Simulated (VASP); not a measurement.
# Mo in VASP: relaxation of the atoms with PBEsol

Aim: the relaxation of the atoms of Mo with PBEsol.

Program: VASP 6.6.1. These are calculated values, not measurements. Logs are shortened: lines on timing, memory, paths and dates and some standing lists are left out, and cuts for length are marked.

## 1. The cell of the first run

The cell holds a slab with vacuum, 9 atoms: a = 4.426 Å, b = 4.426 Å, c = 24.227 Å, α = 90.00°, β = 90.00°, γ = 120.00°.

## 2. Relaxation of the atoms, PBEsol

Contents of INCAR:

```
SYSTEM = Mo
PREC = Accurate
ENCUT = 520
EDIFF = 1E-6
ISMEAR = 0
SIGMA = 0.1
LREAL = .False.
LASPH = .True.
NELM = 80
ALGO = Normal
ISIF = 2
LWAVE = .False.
LCHARG = .False.
LDIPOL = .True.
IDIPOL = 3
DIPOL = 0.5 0.5 0.500
GGA = PS
IBRION = 2
NSW = 90
EDIFFG = -0.03
KPAR = 4
```

Contents of KPOINTS:

```
regular mesh
0
Gamma
  9 9 1
  0 0 0
```

Contents of POSCAR:

```
Mo
1.0
    4.4255081941      0.0000000000      0.0000000000
   -2.2127540971      3.8326025208      0.0000000000
    0.0000000000      0.0000000000     24.2268246187
Mo
9
Selective dynamics
Direct
    0.6666666667      0.3333333333      0.3508507670  F F F
    0.3333333333      0.6666666667      0.3881380753  F F F
    0.0000000000      0.0000000000      0.4254253835  F F F
    0.6666666667      0.3333333333      0.4627126918  F F F
    0.3333333333      0.6666666667      0.5000000000  T T T
    0.0000000000      0.0000000000      0.5372873082  T T T
    0.6666666667      0.3333333333      0.5745746165  T T T
    0.3333333333      0.6666666667      0.6118619247  T T T
    0.0000000000      0.0000000000      0.6491492330  T T T
```

Potentials or basis: VASP PAW PBE potentials, release 64 (Mo_sv).

Command:

```bash
cat potpaw_PBE.64/Mo_sv/POTCAR > POTCAR
mpirun -np 4 vasp_std > vasp.out
```

OUTCAR:

```text
SYSTEM = Mo
   PREC = Accurate
   ENCUT = 520
   EDIFF = 1E-6
   ISMEAR = 0
   LREAL = .False.
   LASPH = .True.
   NELM = 80
   ISIF = 2
   GGA = PS
   IBRION = 2
   NSW = 90
   EDIFFG = -0.03

 ion  position               nearest neighbor table
   1  0.667  0.333  0.351-   2 2.71   2 2.71   2 2.71   4 2.71   3 3.13   3 3.13   3 3.13
   2  0.333  0.667  0.388-   5 2.71   3 2.71   3 2.71   3 2.71   1 2.71   1 2.71   1 2.71   4 3.13
                             4 3.13   4 3.13
   3  0.000  0.000  0.425-   6 2.71   2 2.71   2 2.71   2 2.71   4 2.71   4 2.71   4 2.71   5 3.13
                             1 3.13   1 3.13   5 3.13   1 3.13   5 3.13
   4  0.667  0.333  0.463-   7 2.71   5 2.71   5 2.71   5 2.71   3 2.71   3 2.71   3 2.71   1 2.71
                             6 3.13   6 3.13   6 3.13   2 3.13   2 3.13   2 3.13
   5  0.333  0.667  0.500-   2 2.71   8 2.71   4 2.71   6 2.71   4 2.71   6 2.71   6 2.71   4 2.71
                             7 3.13   3 3.13   7 3.13   3 3.13   3 3.13   7 3.13
   6  0.000  0.000  0.537-   3 2.71   5 2.71   5 2.71   5 2.71   7 2.71   7 2.71   7 2.71   9 2.71
                             4 3.13   4 3.13   4 3.13   8 3.13   8 3.13   8 3.13
   7  0.667  0.333  0.575-   4 2.71   8 2.71   8 2.71   8 2.71   6 2.71   6 2.71   6 2.71   5 3.13
                             9 3.13   5 3.13   9 3.13   9 3.13   5 3.13
   8  0.333  0.667  0.612-   5 2.71   7 2.71   7 2.71   7 2.71   9 2.71   9 2.71   9 2.71   6 3.13
                             6 3.13   6 3.13
   9  0.000  0.000  0.649-   8 2.71   8 2.71   8 2.71   6 2.71   7 3.13   7 3.13   7 3.13

  LATTYP: Found a hexagonal cell.
 ALAT       =     4.4255081941
 C/A-ratio  =     5.4743599054

  Lattice vectors:

 A1 = (   4.4255081941,   0.0000000000,   0.0000000000)
 A2 = (  -2.2127540971,   3.8326025208,   0.0000000000)
 A3 = (   0.0000000000,   0.0000000000,  24.2268246187)

Analysis of symmetry for initial positions (statically):
=====================================================================
 Subroutine PRICEL returns:
 Original cell was already a primitive cell.

 Routine SETGRP: Setting up the symmetry group for a
 hexagonal supercell.

 Subroutine GETGRP returns: Found 12 space group operations
 (whereof  6 operations were pure point group operations)
 out of a pool of 24 trial point group operations.

The static configuration has the point symmetry C_3v.
 The point group associated with its full space group is D_3d.

Analysis of symmetry for dynamics (positions and initial velocities):
=====================================================================
 Subroutine PRICEL returns:
 Original cell was already a primitive cell.

 Routine SETGRP: Setting up the symmetry group for a
 hexagonal supercell.

 Subroutine GETGRP returns: Found 12 space group operations
 (whereof  6 operations were pure point group operations)
 out of a pool of 24 trial point group operations.

The dynamic configuration has the point symmetry C_3v.
 The point group associated with its full space group is D_3d.

Analysis of constrained symmetry for selective dynamics:
=====================================================================
 Subroutine PRICEL returns:
 Original cell was already a primitive cell.

 Routine SETGRP: Setting up the symmetry group for a
 hexagonal supercell.

 Subroutine GETGRP returns: Found  6 space group operations
 (whereof  6 operations were pure point group operations)
 out of a pool of 24 trial point group operations.

The constrained configuration has the point symmetry C_3v.

 Subroutine INISYM returns: Found  6 space group operations
 (whereof  6 operations are pure point group operations),
 and found     1 'primitive' translations

----------------------------------------------------------------------------------------

                                     Primitive cell

  volume of cell :     410.9164

  direct lattice vectors                    reciprocal lattice vectors
     4.425508194  0.000000000  0.000000000     0.225962750  0.130459654  0.000000000
    -2.212754097  3.832602521  0.000000000     0.000000000  0.260919309  0.000000000
     0.000000000  0.000000000 24.226824619     0.000000000  0.000000000  0.041276561

  length of vectors
     4.425508194  4.425508194 24.226824619     0.260919309  0.260919309  0.041276561

  position of ions in fractional coordinates (direct lattice)
     0.666666667  0.333333333  0.350850767
     0.333333333  0.666666667  0.388138075
     0.000000000  0.000000000  0.425425383
     0.666666667  0.333333333  0.462712692
     0.333333333  0.666666667  0.500000000
     0.000000000  0.000000000  0.537287308
     0.666666667  0.333333333  0.574574617
     0.333333333  0.666666667  0.611861925
[... 28 lines left out ...]

  Length of vectors
     0.028991034  0.028991034  0.041276561

  Shift w.r.t. Gamma in fractional coordinates (k-lattice)
     0.000000000  0.000000000  0.000000000

 Subroutine IBZKPT returns following result:
 ===========================================

 Found     12 irreducible k-points:

 Following reciprocal coordinates:
            Coordinates               Weight
  0.000000  0.000000  0.000000      1.000000
  0.111111  0.000000  0.000000      6.000000
  0.222222  0.000000  0.000000      6.000000
  0.333333  0.000000  0.000000      6.000000
  0.444444  0.000000  0.000000      6.000000
  0.111111  0.111111  0.000000      6.000000
  0.222222  0.111111  0.000000     12.000000
  0.333333  0.111111  0.000000     12.000000
  0.444444  0.111111  0.000000      6.000000
  0.222222  0.222222  0.000000      6.000000
  0.333333  0.222222  0.000000     12.000000
  0.333333  0.333333  0.000000      2.000000
   k-points           NKPTS =     12   k-points in BZ     NKDIM =     12   number of bands    NBANDS=     75
   number of dos      NEDOS =    301   number of ions     NIONS =      9
   total plane-waves  NPLWV = 233280
   dimension x,y,z NGX =    36 NGY =   36 NGZ =  180
   dimension x,y,z NGXF=    72 NGYF=   72 NGZF=  360
   ions per type =               9
   NGX,Y,Z   is equivalent  to a cutoff of  13.52, 13.52, 12.35 a.u.
   NGXF,Y,Z  is equivalent  to a cutoff of  27.05, 27.05, 24.70 a.u.
 SYSTEM =  Mo
   PREC   = accura    normal or accurate (medium, high low for compatibility)
   ISTART =      0    job   : 0-new  1-cont  2-samecut
   ICHARG =      2    charge: 1-file 2-atom 10-const
   ISPIN  =      1    spin polarized calculation?
   LNONCOLLINEAR =      F non collinear calculations
   LSORBIT =      F    spin-orbit coupling
   LASPH  =      T    aspherical Exc in radial PAW
   ENCUT  =  520.0 eV  38.22 Ry    6.18 a.u.   8.23  8.23 45.05*2*pi/ulx,y,z
   NELM   =     80;   NELMIN=  2; NELMDL= -5     # of ELM steps
   EDIFF  = 0.1E-05   stopping-criterion for ELM
   LREAL  =      F    real-space projection
   EDIFFG = -.3E-01   stopping-criterion for IOM
   NSW    =     90    number of steps for IOM
   IBRION =      2    ionic relax: 0-MD 1-quasi-New 2-CG
   NFREE  =      1    steps in history (QN), initial steepest desc. (CG)
   ISIF   =      2    stress and relaxation
   ISYM   =      2    0-nonsym 1-usesym 2-fastsym
   POTIM  = 0.5000    time-step for ionic-motion
   TEBEG  =    0.0;   TEEND  =   0.0 temperature during run
   PSTRESS=    0.0 pullay stress
   NELECT =     126.0000    total number of electrons
   NUPDOWN=      -1.0000    fix difference up-down
   EMIN   =  10.00;   EMAX   =-10.00  energy-range for DOS
   EFERMI =   0.00;   METHOD = LEGACY
   ISMEAR =     0;   SIGMA  =   0.10  broadening in eV -4-tet -1-fermi 0-gaus
   EFERMI_NEDOS =   21; number of points for ismear=-14 and -15
   IALGO  =     38    algorithm
   IMIX   =      4    mixing-type and parameters
     AMIX     =   0.40;   BMIX     =  1.00
     AMIX_MAG =   1.60;   BMIX_MAG =  1.00
  volume/ion in A,a.u.               =      45.66       308.11
  Fermi-wavevector in a.u.,A,eV,Ry     =   1.103944  2.086152 16.581328  1.218693
  Thomas-Fermi vector in A             =   2.240410
   LORBIT       =      0    0 simple, 1 ext, 2 COOP (PROOUT), +10 PAW based schemes
   GGA     = PS    functional components
   LHFCALC =     F    Hartree Fock is set to
   AEXX    =    0.0000 exact exchange contribution
   IVDW    =     0    specifies the selected vdW correction
   LEPSILON=     F    determine dielectric tensor
   LRPA    =     F    only Hartree local field effects (RPA)
 conjugate gradient relaxation of ions
 non-spin polarized calculation
 Gauss-broadening in eV      SIGMA  =   0.10
  energy-cutoff  :      520.00
  volume of cell :      410.92
 maximum number of plane-waves:     11118
 NGX is ok and might be reduce to    36

--------------------------------------- Ionic step        1  -------------------------------------------

 number of electron     126.0000015 magnetization

 Free energy of the ion-electron system (eV)
  ---------------------------------------------------
  ext. energy  EPLUGINS =         0.00000000
  ---------------------------------------------------
  free energy    TOTEN  =       -98.08669729 eV

  energy without entropy =      -98.03385585  energy(sigma->0) =      -98.06027657

------------------------ aborting loop because EDIFF is reached ----------------------------------------

 vacuum level on the upper side and lower side of the slab       (xc-potential included)        -0.129        -0.129

  FORCE on cell =-STRESS in cart. coord.  units (eV):
  Direction    XX          YY          ZZ          XY          YZ          ZX
  --------------------------------------------------------------------------------------
  -------------------------------------------------------------------------------------
  Total      -13.3475066    -13.3475066     -9.0729999      0.0000000      0.0000000     -0.0000000
  in kB      -52.0423981    -52.0423981    -35.3759461      0.0000000      0.0000000     -0.0000000
  external PRESSURE =     -46.4869141 kB  Pullay stress =       0.0000000 kB
[... 67 lines left out ...]
  FREE ENERGIE OF THE ION-ELECTRON SYSTEM (eV)
  ---------------------------------------------------
  free  energy   TOTEN  =       -98.3436251878 eV

  energy  without entropy=      -98.2914665911  energy(sigma->0) =      -98.31754589

 dipolmoment           0.000000      0.000000     -0.105532 electrons x Angstroem

--------------------------------------- Ionic step        3  -------------------------------------------

 number of electron     126.0000016 magnetization

------------------------ aborting loop because EDIFF is reached ----------------------------------------
[... 32 lines left out ...]
  FREE ENERGIE OF THE ION-ELECTRON SYSTEM (eV)
  ---------------------------------------------------
  free  energy   TOTEN  =       -98.4140311609 eV

  energy  without entropy=      -98.3634797906  energy(sigma->0) =      -98.38875548

[... ionic steps 4 to 9 ...]

--------------------------------------- Ionic step       10  -------------------------------------------

 number of electron     126.0000016 magnetization

------------------------ aborting loop because EDIFF is reached ----------------------------------------
[... 81 lines left out ...]
--------------------------------------- Ionic step       12  -------------------------------------------

 number of electron     126.0000016 magnetization

 dipolmoment           0.000000      0.000000      0.020267 electrons x Angstroem

 Free energy of the ion-electron system (eV)
  ---------------------------------------------------
  ext. energy  EPLUGINS =         0.00000000
  ---------------------------------------------------
  free energy    TOTEN  =       -98.47430530 eV

  energy without entropy =      -98.43086295  energy(sigma->0) =      -98.45258413

 E-fermi :   1.7394     XC(G=0):  -5.5251

 val. band max:        1.7180129258   @ k =   0.2222   0.2222   0.0000
 cond. band min:       1.7639520136   @ k =   0.4444   0.1111   0.0000
 fundamental gap:      0.0459390878
 Fermi energy:         1.7393740422

 k-point     1 :       0.0000    0.0000    0.0000
  band No.  band energies     occupation
      1     -59.4305      2.00000
      2     -59.3012      2.00000
      3     -59.2356      2.00000
      4     -59.1100      2.00000
      5     -59.0700      2.00000
      6     -59.0534      2.00000
[... 925 lines left out ...]
     74       3.0774      0.00000
     75       3.3243      0.00000

------------------------ aborting loop because EDIFF is reached ----------------------------------------

 vacuum level on the upper side and lower side of the slab       (xc-potential included)         0.100        -0.112

  FORCE on cell =-STRESS in cart. coord.  units (eV):
  Direction    XX          YY          ZZ          XY          YZ          ZX
  --------------------------------------------------------------------------------------
  -------------------------------------------------------------------------------------
  Total       -9.5847715     -9.5847715     -4.7253075      0.0000000      0.0000000     -0.0000000
  in kB      -37.3713615    -37.3713615    -18.4241404      0.0000000      0.0000000     -0.0000000
  external PRESSURE =     -31.0556212 kB  Pullay stress =       0.0000000 kB
[... 24 lines left out ...]
  FREE ENERGIE OF THE ION-ELECTRON SYSTEM (eV)
  ---------------------------------------------------
  free  energy   TOTEN  =       -98.4743053043 eV

  energy  without entropy=      -98.4308629471  energy(sigma->0) =      -98.45258413

 reached required accuracy - stopping structural energy minimisation

 vacuum level on the upper side and lower side of the slab         5.730         5.513
```

Wall time 37 min (4 MPI ranks of Intel Xeon Platinum 8259CL at 2.50GHz (Skylake/Cascade Lake), shared host); peak memory 0.73 GiB.

What came out:

```yaml
Free_energy: -98.4743 eV
Energy_gained_by_relaxing: 43.1 meV/atom
Ionic_steps: 12
Band_gap_on_the_k_mesh: zero (bands 63 and 64 overlap by 0.23 eV)
```

The path:
| step | energy change (eV) | largest force on free atoms (eV/Å) | pressure (GPa) |
| --- | --- | --- | --- |
| 1 | 0.0000 | 2.1000 | -4.65 |
| 2 | -0.2569 | 1.1494 | -4.20 |
| 3 | -0.3273 | 0.7989 | -3.60 |
| 4 | -0.3282 | 0.6611 | -3.68 |
| 5 | -0.3729 | 0.3948 | -3.52 |
| 6 | -0.3810 | 0.2171 | -3.40 |
| 7 | -0.3845 | 0.0760 | -3.38 |
| 8 | -0.3846 | 0.1215 | -3.38 |
| 9 | -0.3860 | 0.0940 | -3.31 |
| 10 | -0.3870 | 0.0798 | -3.15 |
| 11 | -0.3876 | 0.0438 | -3.09 |
| 12 | -0.3876 | 0.0286 | -3.11 |

Final structure:
```cif
data_structure
_symmetry_space_group_name_H-M 'P 1'
_symmetry_Int_Tables_number 1
_cell_length_a 4.4255
_cell_length_b 4.4255
_cell_length_c 24.2268
_cell_angle_alpha 90.000
_cell_angle_beta 90.000
_cell_angle_gamma 120.000
_cell_volume 410.92
loop_
_atom_site_label
_atom_site_type_symbol
_atom_site_fract_x
_atom_site_fract_y
_atom_site_fract_z
_atom_site_occupancy
Mo1 Mo 0.66667 0.33333 0.35085 1
Mo2 Mo 0.33333 0.66667 0.38814 1
Mo3 Mo 0.00000 0.00000 0.42543 1
Mo4 Mo 0.66667 0.33333 0.46271 1
Mo5 Mo 0.33333 0.66667 0.50064 1
Mo6 Mo 0.00000 0.00000 0.53748 1
Mo7 Mo 0.66667 0.33333 0.58043 1
Mo8 Mo 0.33333 0.66667 0.60911 1
Mo9 Mo 0.00000 0.00000 0.63897 1
```

Levels at points of the mesh, in eV from the Fermi level:
```csv
k point,band 59,band 60,band 61,band 62,band 63,band 64,band 65,band 66,band 67,band 68
"(0.00, 0.00, 0.00)",-1.28,-1.25,-1.23,-1.23,-0.63,0.15,0.61,1.20,1.20,1.29
```

Caveat: the PAW data sets were made with another functional, which shifts forces and pressure a little.

The gap in the log of VASP goes by the Fermi energy; the results here count the filled bands.